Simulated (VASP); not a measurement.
Input of a VASP 6.6.1 run:

File INCAR:

```
SYSTEM = ZrS
ALGO = Normal
EDIFF = 1E-6
ENCUT = 520
GGA = CA
ISIF = 2
ISMEAR = 0
ISPIN = 2
LASPH = .True.
LCHARG = .False.
LMAXMIX = 4
LORBIT = 11
LREAL = .False.
LWAVE = .False.
MAGMOM = 0.3 0
NBANDS = 20
NELM = 150
NUPDOWN = 0.3
PREC = Accurate
SIGMA = 0.15
```

Contents of KPOINTS:

```
k-points
0
Gamma
  16 16 16
  0 0 0
```

The input POSCAR:

```
ZrS
1.0
    0.0000000000      2.4028323044      2.4028323044
    2.4028323044      0.0000000000      2.4028323044
    2.4028323044      2.4028323044      0.0000000000
Zr S
1 1
Direct
    0.0000000000      0.0000000000      0.0000000000
    0.5000000000      0.5000000000      0.5000000000
```

Potentials or basis: VASP PAW LDA potentials, release 64 (Zr_sv, S).

The run is started by

```sh
$ cat potpaw_LDA.64/Zr_sv/POTCAR potpaw_LDA.64/S/POTCAR > POTCAR
$ mpirun -np 1 vasp_std > vasp.out
```

Question: Predict the pressure.

Answer: 48.3 GPa.

Caveat: the cell stands under pressure; the total moment is fixed, so each spin has its own Fermi level and the state may be an excited one.

Time and hardware: the LDA single point behind this (2 atoms in its input) took 71 s (wall time) on one MPI rank of Intel Xeon 6975P-C (Granite Rapids). The host was shared with other jobs, which can slow a run.
